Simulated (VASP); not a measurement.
**Pb: elastic constants with PBEsol**

The system is Pb.

```xyz
1
Lattice="0.0000 2.4363 2.4363 2.4363 0.0000 2.4363 2.4363 2.4363 0.0000" Properties=species:S:1:pos:R:3 pbc="T T T"
Pb    0.0000    0.0000    0.0000
```

| Item | Value |
| --- | --- |
| Program | VASP 6.6.1 |
| Task | elastic constants |
| Functional | PBEsol |
| Potentials or basis | VASP PAW PBE potentials, release 64 (Pb_d) |
| Cutoff | 600 eV |
| k mesh | 20 × 20 × 20 |
| Occupations | fermi-dirac, width 0.1 eV |
| Spin | no spin polarisation |
| Dipole correction | no |
| Ions in elastic constants | relaxed |
| Further INCAR settings | ALGO = Normal; EDIFF = 1e-08; IBRION = 6; POTIM = 0.015; NSW = 1; ISIF = 3 |

The elastic constants C11, C12, C44 are 65, 53, 22 GPa and the voigt bulk modulus is 57 GPa.

Elastic tensor in Voigt notation (GPa, in the Cartesian axes of the cell as first typed):
```
65 53 53  0  0  0
53 65 53  0  0  0
53 53 65  0  0  0
 0  0  0 22  0  0
 0  0  0  0 22  0
 0  0  0  0  0 22
```

Clamped-ion elastic tensor (GPa):
```
65 53 53  0  0  0
53 65 53  0  0  0
53 53 65  0  0  0
 0  0  0 22  0  0
 0  0  0  0 22  0
 0  0  0  0  0 22
```

Run time: 32 min on 1 thread of Intel(R) Xeon(R) 6975P-C (Granite Rapids), with other jobs on the host, peak memory 1.3 GiB.

Pressure term: the cell is under a pressure of 2.0 GPa, the mean of the first three numbers on OUTCAR's first "in kB" line. VASP's IBRION = 6 tables leave the pressure out of the nine constants of the upper-left block (C11, C12, …, C33). This is a convention, and it matters only for a stressed cell: the moduli and the test of stability need the slopes of stress against strain, which include it. So 2.0 GPa was added to those nine, and the others, such as C44, are unchanged. That makes C11 65 GPa in place of 63, and the Voigt bulk modulus 57 GPa in place of 55.

Caveat: the cell is under stress, which shifts elastic constants; the PAW data sets were made with another functional, which shifts forces and pressure a little.
